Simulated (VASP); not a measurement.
# KF (Fmmm) in VASP: further runs

KF is run at these levels: PBE; tasks: single point.

Program: VASP 6.6.1. These are calculated values, not measurements. Logs are shortened: lines on timing, memory, paths and dates and some standing lists are left out, and cuts for length are marked.

### 1 The cell of the first run

Symmetry: Fmmm, No. 69, orthorhombic system. Conventional cell: a = 5.421 Å, b = 5.516 Å, c = 5.828 Å, α = 90.00°, β = 90.00°, γ = 90.00°. Within 3.6 Å of K (site symmetry mmm) lie 6 F at 2.71 to 2.91 Å. F (site symmetry mmm) has 6 K at 2.71 to 2.91 Å within 3.6 Å.

### 2 Single point, PBE (normal strain along x +0.0175, normal strain along z +0.0750)

The input, INCAR:

```
PREC = Accurate ; ENCUT = 520
EDIFF = 1E-6 ; ISMEAR = 0
SIGMA = 0.05 ; LREAL = F
LASPH = T ; NELM = 60
ALGO = Normal ; ISIF = 2
LWAVE = F ; LCHARG = F
GGA = PE ; NBANDS = 15
```

The input, KPOINTS:

```
regular mesh
0
Gamma
  8 8 8
```

The input, POSCAR:

```
KF
1.0
    0.0000000000      2.7105354767      2.9138256375
    2.7579698475      0.0000000000      2.9138256375
    2.7579698475      2.7105354767      0.0000000000
K F
1 1
Direct
    0.0000000000      0.0000000000      0.0000000000
    0.5000000000      0.5000000000      0.5000000000
```

Potentials or basis: VASP PAW PBE potentials, release 64 (K_sv, F).

Command:

```console
> cat potpaw_PBE.64/K_sv/POTCAR potpaw_PBE.64/F/POTCAR > POTCAR
> mpirun -np 1 vasp_std > vasp.out
```

OUTCAR:

```text
PREC = Accurate
   ENCUT = 520
   EDIFF = 1E-6
   ISMEAR = 0
   LREAL = F
   LASPH = T
   NELM = 60
   ISIF = 2
   GGA = PE

 ion  position               nearest neighbor table
   1  0.000  0.000  0.000-   2 2.71   2 2.71   2 2.76   2 2.76
   2  0.500  0.500  0.500-   1 2.71   1 2.71   1 2.76   1 2.76

  LATTYP: Found a face centered orthorhombic cell.
 ALAT       =     5.4210709534
 B/A-ratio  =     1.0175000000
 C/A-ratio  =     1.0750000000

  Lattice vectors:

 A1 = (   2.7579698475,   0.0000000000,  -2.9138256375)
 A2 = (   0.0000000000,   2.7105354767,  -2.9138256375)
 A3 = (   2.7579698475,   2.7105354767,   0.0000000000)

Analysis of symmetry for initial positions (statically):
=====================================================================
 Subroutine PRICEL returns:
 Original cell was already a primitive cell.

 Routine SETGRP: Setting up the symmetry group for a
 face centered orthorhombic supercell.

 Subroutine GETGRP returns: Found  8 space group operations
 (whereof  8 operations were pure point group operations)
 out of a pool of  8 trial point group operations.

The static configuration has the point symmetry D_2h.

Analysis of symmetry for dynamics (positions and initial velocities):
=====================================================================
 Subroutine PRICEL returns:
 Original cell was already a primitive cell.

 Routine SETGRP: Setting up the symmetry group for a
 face centered orthorhombic supercell.

 Subroutine GETGRP returns: Found  8 space group operations
 (whereof  8 operations were pure point group operations)
 out of a pool of  8 trial point group operations.

The dynamic configuration has the point symmetry D_2h.

 Subroutine INISYM returns: Found  8 space group operations
 (whereof  8 operations are pure point group operations),
 and found     1 'primitive' translations

----------------------------------------------------------------------------------------

                                     Primitive cell

  volume of cell :      43.5650

  direct lattice vectors                    reciprocal lattice vectors
     0.000000000  2.710535477  2.913825638    -0.181292772  0.184465396  0.171595717
     2.757969848  0.000000000  2.913825638     0.181292772 -0.184465396  0.171595717
     2.757969848  2.710535477  0.000000000     0.181292772  0.184465396 -0.171595717

  length of vectors
     3.979620889  4.012078953  3.866962665     0.310386278  0.310386278  0.310386278

  position of ions in fractional coordinates (direct lattice)
     0.000000000  0.000000000  0.000000000
     0.500000000  0.500000000  0.500000000

  ion indices of the primitive-cell ions
   primitive index   ion index
                 1           1
                 2           2

----------------------------------------------------------------------------------------

 KPOINTS: regular mesh

Automatic generation of k-mesh.
 Grid dimensions read from file:
 generate k-points for:    8    8    8

 Generating k-lattice:

  Cartesian coordinates                     Fractional coordinates (reciprocal lattice)
    -0.022661597  0.023058174  0.021449465     0.125000000  0.000000000  0.000000000
     0.022661597 -0.023058174  0.021449465     0.000000000  0.125000000  0.000000000
     0.022661597  0.023058174 -0.021449465    -0.000000000 -0.000000000  0.125000000

  Length of vectors
     0.038798285  0.038798285  0.038798285

  Shift w.r.t. Gamma in fractional coordinates (k-lattice)
     0.000000000  0.000000000  0.000000000

 Subroutine IBZKPT returns following result:
 ===========================================

 Found     95 irreducible k-points:

 Following reciprocal coordinates:
            Coordinates               Weight
  0.000000  0.000000  0.000000      1.000000
  0.125000  0.000000  0.000000      8.000000
  0.250000  0.000000  0.000000      8.000000
  0.375000  0.000000  0.000000      8.000000
  0.500000  0.000000  0.000000      4.000000
  0.125000  0.125000  0.000000      2.000000
[... 16 lines left out ...]
  0.250000  0.000000  0.125000      8.000000
  0.375000  0.000000  0.125000      8.000000
 [... further k-points ...]
   k-points           NKPTS =     95   k-points in BZ     NKDIM =     95   number of bands    NBANDS=     15
   number of dos      NEDOS =    301   number of ions     NIONS =      2
   total plane-waves  NPLWV =  27000
   dimension x,y,z NGX =    30 NGY =   30 NGZ =   30
   dimension x,y,z NGXF=    60 NGYF=   60 NGZF=   60
   ions per type =               1   1
   NGX,Y,Z   is equivalent  to a cutoff of  12.53, 12.43, 12.90 a.u.
   NGXF,Y,Z  is equivalent  to a cutoff of  25.06, 24.86, 25.79 a.u.
 SYSTEM =  unknown system
   PREC   = accura    normal or accurate (medium, high low for compatibility)
   ISTART =      0    job   : 0-new  1-cont  2-samecut
   ICHARG =      2    charge: 1-file 2-atom 10-const
   ISPIN  =      1    spin polarized calculation?
   LNONCOLLINEAR =      F non collinear calculations
   LSORBIT =      F    spin-orbit coupling
   LASPH  =      T    aspherical Exc in radial PAW
   ENCUT  =  520.0 eV  38.22 Ry    6.18 a.u.   7.40  7.46  7.19*2*pi/ulx,y,z
   NELM   =     60;   NELMIN=  2; NELMDL= -5     # of ELM steps
   EDIFF  = 0.1E-05   stopping-criterion for ELM
   LREAL  =      F    real-space projection
[... 7 lines left out ...]
   TEBEG  =    0.0;   TEEND  =   0.0 temperature during run
   PSTRESS=    0.0 pullay stress
   NELECT =      16.0000    total number of electrons
   NUPDOWN=      -1.0000    fix difference up-down
   EMIN   =  10.00;   EMAX   =-10.00  energy-range for DOS
   EFERMI =   0.00;   METHOD = LEGACY
   ISMEAR =     0;   SIGMA  =   0.05  broadening in eV -4-tet -1-fermi 0-gaus
   EFERMI_NEDOS =   21; number of points for ismear=-14 and -15
   IALGO  =     38    algorithm
   IMIX   =      4    mixing-type and parameters
     AMIX     =   0.40;   BMIX     =  1.00
     AMIX_MAG =   1.60;   BMIX_MAG =  1.00
  volume/ion in A,a.u.               =      21.78       147.00
  Fermi-wavevector in a.u.,A,eV,Ry     =   1.172381  2.215479 18.700898  1.374477
  Thomas-Fermi vector in A             =   2.308810
   LORBIT       =      0    0 simple, 1 ext, 2 COOP (PROOUT), +10 PAW based schemes
   GGA     = PE    functional components
   LHFCALC =     F    Hartree Fock is set to
   AEXX    =    0.0000 exact exchange contribution
   IVDW    =     0    specifies the selected vdW correction
   LEPSILON=     F    determine dielectric tensor
   LRPA    =     F    only Hartree local field effects (RPA)
 non-spin polarized calculation
 Gauss-broadening in eV      SIGMA  =   0.05
  energy-cutoff  :      520.00
  volume of cell :       43.57
 maximum number of plane-waves:      1187
 NGX is ok and might be reduce to    30

 number of electron      16.0000004 magnetization

 Free energy of the ion-electron system (eV)
  ---------------------------------------------------
  ext. energy  EPLUGINS =         0.00000000
  ---------------------------------------------------
  free energy    TOTEN  =        -8.26725598 eV

  energy without entropy =       -8.26725598  energy(sigma->0) =       -8.26725598

 E-fermi :  -2.8326     XC(G=0):  -7.8158

 val. band max:       -3.0944876902   @ k =   0.0000   0.0000   0.0000
 cond. band min:       2.3911578931   @ k =   0.0000   0.0000   0.0000
 fundamental gap:      5.4856455833
 Fermi energy:        -2.8326201814

 k-point     1 :       0.0000    0.0000    0.0000
  band No.  band energies     occupation
      1     -29.6365      2.00000
      2     -21.7107      2.00000
      3     -12.9918      2.00000
      4     -12.9549      2.00000
      5     -12.9491      2.00000
      6      -3.1469      2.00000
      7      -3.1125      2.00000
      8      -3.0945      2.00000
      9       2.3912      0.00000
     10       6.9820      0.00000
     11       7.2629      0.00000
     12       7.3445      0.00000
     13       8.4255      0.00000
     14       8.9779      0.00000
     15      12.9723      0.00000

 k-point     2 :       0.1250    0.0000    0.0000
  band No.  band energies     occupation
      1     -29.6291      2.00000
      2     -21.7169      2.00000
      3     -13.0108      2.00000
      4     -12.9702      2.00000
      5     -12.9519      2.00000
      6      -3.2365      2.00000
      7      -3.1678      2.00000
      8      -3.1448      2.00000
      9       2.7748      0.00000
     10       6.9209      0.00000
     11       7.2987      0.00000
     12       7.4862      0.00000
     13       8.5423      0.00000
     14       9.0836      0.00000
     15      13.6251      0.00000

 k-point     3 :       0.2500    0.0000    0.0000
  band No.  band energies     occupation
      1     -29.6110      2.00000
      2     -21.7319      2.00000
      3     -13.0736      2.00000
      4     -12.9942      2.00000
      5     -12.9540      2.00000
      6      -3.4823      2.00000
      7      -3.2547      2.00000
      8      -3.2468      2.00000
      9       3.7571      0.00000
     10       6.5669      0.00000
     11       7.6976      0.00000
     12       7.9318      0.00000
     13       8.9480      0.00000
     14       9.4107      0.00000
     15      14.1707      0.00000

 k-point     4 :       0.3750    0.0000    0.0000
  band No.  band energies     occupation
      1     -29.5929      2.00000
      2     -21.7470      2.00000
      3     -13.1419      2.00000
      4     -13.0119      2.00000
      5     -12.9556      2.00000
      6      -3.6985      2.00000
      7      -3.3457      2.00000
      8      -3.3370      2.00000
      9       4.8862      0.00000
     10       6.4228      0.00000
     11       8.0510      0.00000
     12       8.3721      0.00000
     13       9.7254      0.00000
     14       9.9788      0.00000
     15      12.5195      0.00000
[... 307 lines left out ...]
 k-point    22 :       0.1250    0.0000    0.1250
  band No.  band energies     occupation
      1     -29.6255      2.00000
      2     -21.7210      2.00000
      3     -13.0104      2.00000
      4     -12.9816      2.00000
      5     -12.9525      2.00000
      6      -3.3141      2.00000
      7      -3.1693      2.00000
      8      -3.1349      2.00000
      9       2.8876      0.00000
     10       6.7815      0.00000
     11       7.3652      0.00000
     12       7.5957      0.00000
     13       8.6077      0.00000
     14       9.1224      0.00000
     15      13.9081      0.00000

 k-point    23 :       0.2500    0.0000    0.1250
  band No.  band energies     occupation
      1     -29.6105      2.00000
      2     -21.7315      2.00000
      3     -13.0511      2.00000
      4     -13.0154      2.00000
      5     -12.9645      2.00000
      6      -3.4921      2.00000
      7      -3.2259      2.00000
      8      -3.1955      2.00000
      9       3.6354      0.00000
     10       6.3373      0.00000
     11       7.8294      0.00000
     12       7.9886      0.00000
     13       8.9313      0.00000
     14       9.2953      0.00000
     15      14.6487      0.00000

 k-point    24 :       0.3750    0.0000    0.1250
  band No.  band energies     occupation
      1     -29.5928      2.00000
      2     -21.7421      2.00000
      3     -13.1242      2.00000
      4     -13.0346      2.00000
      5     -12.9825      2.00000
      6      -3.6340      2.00000
      7      -3.3255      2.00000
      8      -3.2830      2.00000
      9       4.7277      0.00000
     10       6.1401      0.00000
     11       8.1915      0.00000
     12       8.3385      0.00000
     13       9.6291      0.00000
     14       9.7578      0.00000
     15      12.9419      0.00000

 [... further k-points ...]

------------------------ aborting loop because EDIFF is reached ----------------------------------------

  FORCE on cell =-STRESS in cart. coord.  units (eV):
  Direction    XX          YY          ZZ          XY          YZ          ZX
  --------------------------------------------------------------------------------------
  -------------------------------------------------------------------------------------
  Total       -0.4678121     -0.3048993     -0.7773012     -0.0000000      0.0000000      0.0000000
  in kB      -17.2045717    -11.2131816    -28.5865512     -0.0000000      0.0000000      0.0000000
  external PRESSURE =     -19.0014348 kB  Pullay stress =       0.0000000 kB

 VOLUME and BASIS-vectors are now :
 -----------------------------------------------------------------------------
  energy-cutoff  :      520.00
  volume of cell :       43.57
      direct lattice vectors                 reciprocal lattice vectors
     0.000000000  2.710535477  2.913825638    -0.181292772  0.184465396  0.171595717
     2.757969848  0.000000000  2.913825638     0.181292772 -0.184465396  0.171595717
     2.757969848  2.710535477  0.000000000     0.181292772  0.184465396 -0.171595717

 POSITION                                       TOTAL-FORCE (eV/Angst)
 -----------------------------------------------------------------------------------
      0.00000      0.00000      0.00000         0.000000      0.000000      0.000000
      2.75797      2.71054      2.91383        -0.000000     -0.000000      0.000000
 -----------------------------------------------------------------------------------
    total drift:                                0.000000      0.000000      0.000000

  FREE ENERGIE OF THE ION-ELECTRON SYSTEM (eV)
  ---------------------------------------------------
  free  energy   TOTEN  =        -8.2672559767 eV

  energy  without entropy=       -8.2672559767  energy(sigma->0) =       -8.26725598
```

It took 69 s on 1 thread of Intel Xeon Platinum 8259CL at 2.50GHz (Skylake/Cascade Lake), shared host; peak memory 0.2 GiB.

What came out:

| Property | Result |
| --- | --- |
| Free energy | -8.2673 eV |
| Pressure | -1.9 GPa |
| Band gap on the k mesh | 5.49 eV |

Caveat: the cell differs from its parent crystal (normal strain along x +0.0175, normal strain along z +0.0750). A k mesh can miss the band edges.

### 3 Single point, PBE (normal strain along x +0.0525, normal strain along z +0.0375)

The input, INCAR:

```
SYSTEM = KF
ALGO = Normal
EDIFF = 1E-6
ENCUT = 520
GGA = PE
ISIF = 2
ISMEAR = 0
LASPH = .TRUE.
LCHARG = .FALSE.
LREAL = .FALSE.
LWAVE = .FALSE.
NBANDS = 15
NELM = 60
PREC = Accurate
SIGMA = 0.05
```

The input, KPOINTS:

```
k-points
0
G
  8 8 8
  0 0 0
```

The input, POSCAR:

```
KF
1.0
    0.0000000000      2.7105354767      2.8121805571
    2.8528385892      0.0000000000      2.8121805571
    2.8528385892      2.7105354767      0.0000000000
K F
1 1
Direct
    0.0000000000      0.0000000000      0.0000000000
    0.5000000000      0.5000000000      0.5000000000
```

Potentials or basis: VASP PAW PBE potentials, release 64 (K_sv, F).

Command:

```console
> cat potpaw_PBE.64/K_sv/POTCAR potpaw_PBE.64/F/POTCAR > POTCAR
> mpirun -np 1 vasp_std > vasp.out
```

Wall time 72 s (1 thread of Intel Xeon Platinum 8259CL at 2.50GHz (Skylake/Cascade Lake), shared host); peak memory 0.2 GiB.

The run converged. Its results:

| Property | Result |
| --- | --- |
| Free energy | -8.2722 eV |
| Pressure | -2.0 GPa |
| Band gap on the k mesh | 5.50 eV |

Stress tensor (GPa, compression positive):
```
-2.55  0.00  0.00
 0.00 -1.13  0.00
 0.00  0.00 -2.26
```

Levels at points of the mesh, in eV from the valence-band top:
```csv
k point,band 4,band 5,band 6,band 7,band 8,band 9,band 10,band 11,band 12,band 13
"(0.00, 0.00, 0.00)",-9.88,-9.86,-0.04,-0.03,0.00,5.50,10.17,10.25,10.43,11.58
"(0.50, 0.00, 0.00)",-9.92,-9.87,-0.69,-0.29,-0.28,8.48,9.64,11.30,11.58,13.41
"(0.50, 0.50, 0.00)",-10.01,-10.00,-0.29,-0.11,-0.07,8.07,9.55,10.71,12.88,13.22
"(0.50, 0.00, 0.50)",-10.04,-10.04,-0.23,-0.13,-0.12,7.93,9.61,11.05,12.88,13.35
"(0.00, 0.50, 0.50)",-10.00,-9.99,-0.31,-0.10,-0.07,8.11,9.55,10.58,12.90,13.27
```

Caveat: the cell differs from its parent crystal (normal strain along x +0.0525, normal strain along z +0.0375).

(Continued in part 2 of 2.)
